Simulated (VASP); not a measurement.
# GaP (gw) (R3m) in VASP: notebook

Runs on GaP (gw). Level: PBEsol. Tasks: single point.

Everything below comes from runs of VASP 6.6.1. Logs are shortened: lines on timing, memory, paths and dates and some standing lists are left out, and cuts for length are marked.

## 1. The cell of the first run

The structure is trigonal, space group R3m (No. 160). Conventional cell: a = 3.853 Å, b = 3.853 Å, c = 9.325 Å, α = 90.00°, β = 90.00°, γ = 120.00°. Ga (site symmetry 3m) has 4 P at 2.34 to 2.35 Å within 3.1 Å. Within 3.1 Å of P (site symmetry 3m) lie 4 Ga at 2.34 to 2.35 Å.

## 2. Single point, PBEsol

Contents of INCAR:

```
SYSTEM = GaP
PREC = Accurate
ENCUT = 500
EDIFF = 1E-6
ISMEAR = 0
SIGMA = 0.01
LREAL = .False.
LASPH = .True.
NELM = 120
ALGO = Normal
ISIF = 2
LWAVE = .False.
LCHARG = .False.
GGA = PS
NBANDS = 16
GGA_COMPAT = .False.
```

Contents of KPOINTS:

```
regular mesh
0
Gamma
  6 6 6
  0 0 0
```

Contents of POSCAR:

```
GaP
1.0
   -0.0216483607      2.7028567878      2.7028567878
    2.7028567878     -0.0216483607      2.7028567878
    2.7028567878      2.7028567878     -0.0216483607
Ga P
1 1
Direct
   -0.0005933935     -0.0005933935     -0.0005933935
    0.2505933935      0.2505933935      0.2505933935
```

Potentials or basis: VASP PAW PBE potentials, release 64 (Ga_d, P).

Run with:

```sh
> cat potpaw_PBE.64/Ga_d/POTCAR potpaw_PBE.64/P/POTCAR > POTCAR
> mpirun -np 1 vasp_std > vasp.out
```

OUTCAR:

```text
SYSTEM = GaP
   PREC = Accurate
   ENCUT = 500
   EDIFF = 1E-6
   ISMEAR = 0
   LREAL = .False.
   LASPH = .True.
   NELM = 120
   ISIF = 2
   GGA = PS

 ion  position               nearest neighbor table
   1  0.999  0.999  0.999-   2 2.34   2 2.35   2 2.35   2 2.35
   2  0.251  0.251  0.251-   1 2.34   1 2.35   1 2.35   1 2.35

  LATTYP: Found a trigonal (rhomboedric) cell.
 ALAT       =     3.8224780290
 COS(alpha) =     0.4919747828

  Lattice vectors:

 A1 = (  -0.0216483607,   2.7028567878,   2.7028567878)
 A2 = (   2.7028567878,  -0.0216483607,   2.7028567878)
 A3 = (   2.7028567878,   2.7028567878,  -0.0216483607)

Analysis of symmetry for initial positions (statically):
=====================================================================
 Subroutine PRICEL returns:
 Original cell was already a primitive cell.

 Routine SETGRP: Setting up the symmetry group for a
 trigonal (rhombohedral) supercell.

 Subroutine GETGRP returns: Found  6 space group operations
 (whereof  6 operations were pure point group operations)
 out of a pool of 12 trial point group operations.

The static configuration has the point symmetry C_3v.

Analysis of symmetry for dynamics (positions and initial velocities):
=====================================================================
 Subroutine PRICEL returns:
 Original cell was already a primitive cell.

 Routine SETGRP: Setting up the symmetry group for a
 trigonal (rhombohedral) supercell.

 Subroutine GETGRP returns: Found  6 space group operations
 (whereof  6 operations were pure point group operations)
 out of a pool of 12 trial point group operations.

The dynamic configuration has the point symmetry C_3v.

 Subroutine INISYM returns: Found  6 space group operations
 (whereof  6 operations are pure point group operations),
 and found     1 'primitive' translations

----------------------------------------------------------------------------------------

                                     Primitive cell

  volume of cell :      39.9655

  direct lattice vectors                    reciprocal lattice vectors
    -0.021648361  2.702856788  2.702856788    -0.182781666  0.184257464  0.184257464
     2.702856788 -0.021648361  2.702856788     0.184257464 -0.182781666  0.184257464
     2.702856788  2.702856788 -0.021648361     0.184257464  0.184257464 -0.182781666

  length of vectors
     3.822478029  3.822478029  3.822478029     0.318293518  0.318293518  0.318293518

[... 79 lines left out ...]
   NELM   =    120;   NELMIN=  2; NELMDL= -5     # of ELM steps
   EDIFF  = 0.1E-05   stopping-criterion for ELM
   LREAL  =      F    real-space projection
   EDIFFG = 0.1E-04   stopping-criterion for IOM
   NSW    =      0    number of steps for IOM
   IBRION =     -1    ionic relax: 0-MD 1-quasi-New 2-CG
   NFREE  =      0    steps in history (QN), initial steepest desc. (CG)
   ISIF   =      2    stress and relaxation
   ISYM   =      2    0-nonsym 1-usesym 2-fastsym
   POTIM  = 0.5000    time-step for ionic-motion
   TEBEG  =    0.0;   TEEND  =   0.0 temperature during run
   PSTRESS=    0.0 pullay stress
   NELECT =      18.0000    total number of electrons
   NUPDOWN=      -1.0000    fix difference up-down
   EMIN   =  10.00;   EMAX   =-10.00  energy-range for DOS
   EFERMI =   0.00;   METHOD = LEGACY
   ISMEAR =     0;   SIGMA  =   0.01  broadening in eV -4-tet -1-fermi 0-gaus
   EFERMI_NEDOS =   21; number of points for ismear=-14 and -15
   IALGO  =     38    algorithm
   IMIX   =      4    mixing-type and parameters
     AMIX     =   0.40;   BMIX     =  1.00
     AMIX_MAG =   1.60;   BMIX_MAG =  1.00
  volume/ion in A,a.u.               =      19.98       134.85
  Fermi-wavevector in a.u.,A,eV,Ry     =   1.254885  2.371388 21.425577  1.574735
  Thomas-Fermi vector in A             =   2.388668
   LORBIT       =      0    0 simple, 1 ext, 2 COOP (PROOUT), +10 PAW based schemes
   GGA     = PS    functional components
   LHFCALC =     F    Hartree Fock is set to
   AEXX    =    0.0000 exact exchange contribution
   IVDW    =     0    specifies the selected vdW correction
   LEPSILON=     F    determine dielectric tensor
   LRPA    =     F    only Hartree local field effects (RPA)
 non-spin polarized calculation
 Gauss-broadening in eV      SIGMA  =   0.01
  energy-cutoff  :      500.00
  volume of cell :       39.97
 maximum number of plane-waves:      1025
   NGX = 13   NGY = 13   NGZ = 13

 number of electron      18.0000011 magnetization

 Free energy of the ion-electron system (eV)
  ---------------------------------------------------
  ext. energy  EPLUGINS =         0.00000000
  ---------------------------------------------------
  free energy    TOTEN  =        -9.90410022 eV

  energy without entropy =       -9.90410022  energy(sigma->0) =       -9.90410022

 E-fermi :   4.8623     XC(G=0): -10.0770

 val. band max:        4.7710043990   @ k =   0.0000   0.0000   0.0000
 cond. band min:       6.1730195813   @ k =   0.5000   0.5000  -0.0000
 fundamental gap:      1.4020151823
 Fermi energy:         4.8622766952

 k-point     1 :       0.0000    0.0000    0.0000
  band No.  band energies     occupation
      1      -9.8643      2.00000
      2      -9.8638      2.00000
      3      -9.8638      2.00000
      4      -9.7595      2.00000
      5      -9.7595      2.00000
      6      -7.9157      2.00000
[... 433 lines left out ...]
      3      -9.8010      2.00000
      4      -9.7815      2.00000
      5      -9.7457      2.00000
      6      -4.7768      2.00000
[... 8 lines left out ...]
     15      16.6467      0.00000
     16      18.3776      0.00000

 [... further k-points ...]

------------------------ aborting loop because EDIFF is reached ----------------------------------------

  FORCE on cell =-STRESS in cart. coord.  units (eV):
  Direction    XX          YY          ZZ          XY          YZ          ZX
  --------------------------------------------------------------------------------------
  -------------------------------------------------------------------------------------
  Total        0.1165164      0.1165164      0.1165164      0.1332944      0.1332944      0.1332944
  in kB        4.6710234      4.6710234      4.6710234      5.3436354      5.3436354      5.3436354
  external PRESSURE =       4.6710234 kB  Pullay stress =       0.0000000 kB

 VOLUME and BASIS-vectors are now :
 -----------------------------------------------------------------------------
  energy-cutoff  :      500.00
  volume of cell :       39.97
      direct lattice vectors                 reciprocal lattice vectors
    -0.021648361  2.702856788  2.702856788    -0.182781666  0.184257464  0.184257464
     2.702856788 -0.021648361  2.702856788     0.184257464 -0.182781666  0.184257464
     2.702856788  2.702856788 -0.021648361     0.184257464  0.184257464 -0.182781666

 POSITION                                       TOTAL-FORCE (eV/Angst)
 -----------------------------------------------------------------------------------
      5.38087      5.38087      5.38087         0.001784      0.001784      0.001784
      1.34921      1.34921      1.34921        -0.001784     -0.001784     -0.001784
 -----------------------------------------------------------------------------------
    total drift:                                0.000164      0.000164      0.000165

  FREE ENERGIE OF THE ION-ELECTRON SYSTEM (eV)
  ---------------------------------------------------
  free  energy   TOTEN  =        -9.9041002185 eV

  energy  without entropy=       -9.9041002185  energy(sigma->0) =       -9.90410022
```

It took 12 s on 1 thread of AMD EPYC 9R45 (Zen 5), shared host; peak memory 0.13 GiB.

What came out:

| Property | Result |
| --- | --- |
| Free energy | -9.9041 eV |
| Pressure | 0.5 GPa |
| Largest force | 0.003 eV/Å |
| Band gap on the k mesh | 1.40 eV, indirect (least direct gap 1.78 eV) |

Forces in eV/Å, atoms in the order of the input:
```
Ga   0.002  0.002  0.002
P   -0.002 -0.002 -0.002
```

Levels at points of the mesh, in eV from the valence-band top:
```tsv
k point	band 5	band 6	band 7	band 8	band 9	band 10	band 11	band 12	band 13	band 14
(0.00, 0.00, 0.00)	-14.53	-12.69	-0.10	-0.10	0.00	1.78	3.71	3.71	3.86	8.56
(0.50, 0.00, 0.00)	-14.52	-10.57	-6.85	-1.22	-1.17	1.60	4.57	4.63	8.06	10.74
(0.50, 0.50, 0.00)	-14.51	-9.62	-6.94	-2.87	-2.77	1.40	1.65	10.54	10.59	11.15
(0.50, 0.50, 0.50)	-14.52	-10.50	-6.81	-1.27	-1.27	1.43	4.52	4.52	7.98	10.83
```

Caveat: the PAW data sets were made with another functional, which shifts forces and pressure a little. A k mesh can miss the band edges.

## 3. Single point, PBEsol

Contents of INCAR:

```
ALGO = Normal ; EDIFF = 1E-6
ENCUT = 500 ; GGA = PS
GGA_COMPAT = False ; ISIF = 2
ISMEAR = 0 ; LASPH = True
LCHARG = False ; LREAL = False
LWAVE = False ; NBANDS = 16
NELM = 120 ; PREC = Accurate
SIGMA = 0.01
```

Contents of KPOINTS:

```
k-points
0
Gamma
  6 6 6
```

POSCAR is that of step 2.

Potentials or basis: VASP PAW PBE potentials, release 64 (Ga_d, P).

Run with:

```sh
> cat potpaw_PBE.64/Ga_d/POTCAR potpaw_PBE.64/P/POTCAR > POTCAR
> mpirun -np 1 vasp_std > vasp.out
```

Wall time 11 s (1 thread of AMD EPYC 9R45 (Zen 5), shared host); peak memory 0.13 GiB.

It converged, with:

| Property | Result |
| --- | --- |
| Free energy | -9.9041 eV |
| Pressure | 0.5 GPa |
| Largest force | 0.003 eV/Å |
| Band gap on the k mesh | 1.40 eV, indirect (least direct gap 1.78 eV) |

Forces on the atoms (eV/Å):
```
Ga   0.002  0.002  0.002
P   -0.002 -0.002 -0.002
```

Stress tensor (GPa, compression positive):
```
0.47 0.53 0.53
0.53 0.47 0.53
0.53 0.53 0.47
```

Levels at points of the mesh, in eV from the valence-band top:
```csv
k point,band 7,band 8,band 9,band 10,band 11,band 12
"(0.00, 0.00, 0.00)",-0.10,-0.10,0.00,1.78,3.71,3.71
"(0.50, 0.00, 0.00)",-6.85,-1.22,-1.17,1.60,4.57,4.63
"(0.50, 0.50, 0.00)",-6.94,-2.87,-2.77,1.40,1.65,10.54
"(0.50, 0.50, 0.50)",-6.81,-1.27,-1.27,1.43,4.52,4.52
```

Caveat: the PAW data sets were made with another functional, which shifts forces and pressure a little. As with any semilocal functional, this PBEsol gap is likely too small.
